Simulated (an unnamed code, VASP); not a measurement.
CuF: VASP beside the unnamed code

```
Cu F
1.0
     3.50866    0.00000    0.00000
    -1.75433    3.03859    0.00000
     0.00000    0.00000    5.08252
Cu F
2 2
Direct
  0.33333 0.66667 0.25000
  0.66667 0.33333 0.75000
  0.66667 0.33333 0.25000
  0.33333 0.66667 0.75000
```

Alike in both runs: task single point; functional PBE; k mesh 6 × 6 × 4; occupations fermi-dirac, width 0.02 eV; no spin polarisation.

|  | VASP | unnamed code |
| --- | --- | --- |
| version | VASP 6.6.1 | unnamed code |
| potentials or method | VASP PAW PBE potentials, release 64 (Cu_sv_GW, F_h) | plane waves, PAW |
| plane-wave cutoff (eV) | 1350 | 420 |
| valence electrons in the cell | 52 | 52 |

|  | VASP | unnamed code | unnamed code less VASP |
| --- | --- | --- | --- |
| pressure (GPa) | 4.2 | 4.4 | +0.24 |
| traceless stress, the component that is largest in VASP (GPa) | -0.69 | -0.58 | +0.112 |

How long it took:

|  | VASP | unnamed code |
| --- | --- | --- |
| wall time | not given | 1.2 s |
| run on | 1 core | 4 threads |
| processor | Intel Xeon 6975P-C (Granite Rapids) | not recorded |
| launch command | `mpirun -np 1 vasp_std > vasp.out` | `dft run input.yaml --threads 4 --pin off --max-ram 3686MiB --backend cpu --events-out ev --progress --plain --runs-dir out` |

Each run was timed once on a host shared with other jobs, which can slow it. A run may also have computed things that aren't shown. The unnamed code was a development build. These times show the scale of the cost.
